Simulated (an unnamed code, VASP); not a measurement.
**Ge in VASP and in the unnamed code**

The input INCAR:

```
  PREC = Accurate
  ENCUT = 600
  EDIFF = 1E-6
  ISMEAR = -1
  SIGMA = 0.05
  LREAL = F
  LASPH = T
  NELM = 150
  ALGO = Normal
  ISIF = 3
  LWAVE = F
  LCHARG = F
  MAGMOM = 0 0 0
  LORBIT = 11
  LSORBIT = T
  GGA_COMPAT = F
  LORBMOM = T
  GGA = PE
  IBRION = 2
  NSW = 45
  EDIFFG = -0.005
```

KPOINTS

```
Automatic mesh
0
Gamma
  15 15 15
```

Contents of POSCAR:

```
Ge
1.0
    2.7097479378      0.0000000000      0.0000000000
    0.0000000000      2.7097479378      0.0000000000
    0.0000000000      0.0000000000      2.7097479378
Ge
1
Direct
    0.0000000000      0.0000000000      0.0000000000
```

Input for the unnamed code:

```yaml
crystal:
  lattice:
    - [2.7097479378, 0.0, 0.0]
    - [0.0, 2.7097479378, 0.0]
    - [0.0, 0.0, 2.7097479378]
  atoms:
    - { symbol: Ge, position: [0.0, 0.0, 0.0] }
kpoints:
  mp_grid: { grid: [15, 15, 15] }
scf:
  occupations: { method: fermi_dirac, width: 0.05 }
hamiltonian:
  xc: pbe
  pseudopotentials: { kind: all_electron, lapw: { basis_error: 0.0005 } }
output:
  forces: true
  stress: true
  eigenvalues: true
  populations: true
relax:
  f_tol: 0.005
  max_steps: 25
  cell: {}
magnetization:
  noncollinear: true
  spin_orbit: true
```

Alike in both runs: task relaxation of cell and atoms; functional PBE; k mesh 15 × 15 × 15; occupations fermi-dirac, width 0.05 eV; non-collinear spin, spin-orbit coupling.

|  | VASP | unnamed code |
| --- | --- | --- |
| version | VASP 6.6.1 | unnamed code |
| potentials or method | VASP PAW PBE potentials, release 64 (Ge_d), cutoff 600 eV | all-electron LAPW |

|  | VASP | unnamed code | unnamed code less VASP |
| --- | --- | --- | --- |
| relaxed volume (Å³/atom) | 19.90 | 19.90 | 0.000 |
| relaxed length of the cell vector where the two differ most in proportion (Å) | 2.710 | 2.710 | 0.0000 |

The unnamed code ran all-electron here, and VASP with PAW potentials.

Noted on VASP's run: the relaxation stopped at its first step, so nothing moved.

Run times:

|  | VASP | unnamed code |
| --- | --- | --- |
| wall time | not given | 45 s |
| run on | 1 core | 2 threads |
| processor | Intel Xeon 8259CL | Arm Neoverse V2 |
| launch command | `mpirun -np 1 vasp_ncl > vasp.out` | `dft run input.yaml --threads 2 --pin off --max-ram 6144MiB --backend cpu --events-out ev --progress --plain --runs-dir out` |

Each time is that of a single run on a shared host, so it is rough. The unnamed code's time covers its whole relaxation, of 2 steps. The unnamed code was a development build. These times show the scale of the cost.
